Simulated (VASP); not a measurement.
Wanted: the native input for a VASP 6.6.1 run.

```
Task                   : relaxation of cell and atoms
Functional             : PBE
Potentials or basis    : VASP PAW PBE potentials, release 64 (Pd)
Cutoff                 : 500 eV
k mesh                 : 12 × 12 × 1
Occupations            : fermi-dirac, width 0.05 eV
Spin                   : no spin polarisation
Dipole correction      : yes
Further INCAR settings : ALGO = Normal; EDIFF = 1e-07; NELMDL = -8; IBRION = 2; EDIFFG = -0.01; NSW = 80; ISIF = 3
```

The structure of Pd lies in POSCAR:

```
Pd
1.0
    2.7800000000      0.0000000000      0.0000000000
    0.0000000000      2.7800000000      0.0000000000
    0.0000000000      0.0000000000     22.0000000000
Pd
1
Direct
    0.0000000000      0.0000000000      0.5000000000
```

One way to write it, as run:

INCAR

```
PREC = Accurate
ENCUT = 500
EDIFF = 1E-7
ISMEAR = -1
SIGMA = 0.05
LREAL = F
LASPH = T
NELM = 120
ALGO = Normal
ISIF = 3
LWAVE = F
LCHARG = F
LDIPOL = T
IDIPOL = 3
DIPOL = 0.5 0.5 0.500
GGA = PE
IBRION = 2
NSW = 80
EDIFFG = -0.01
GGA_COMPAT = F
NELMIN = 4
NELMDL = -8
```

KPOINTS

```
regular mesh
0
Gamma
  12 12 1
```

Potentials or basis: VASP PAW PBE potentials, release 64 (Pd).

Launch:

```bash
$ cat potpaw_PBE.64/Pd/POTCAR > POTCAR
$ mpirun -np 1 vasp_std > vasp.out
```

It gave:

| Item | Value |
| --- | --- |
| Relaxed cell | a = 2.537 Å, b = 2.537 Å, c = 21.992 Å, α = 90.00°, β = 90.00°, γ = 90.00° |
| Space group after relaxing (to 0.1 Å) | P4/mmm (No. 123) |
| Energy gained by relaxing | 257.0 meV/atom |
| Ionic steps | 6 |
| Band gap on the k mesh | zero (bands 5 and 6 overlap by 2.00 eV) |

It took 3.1 min on 1 thread of Intel Xeon 8481C, with other jobs on the host, peak memory 0.27 GiB.
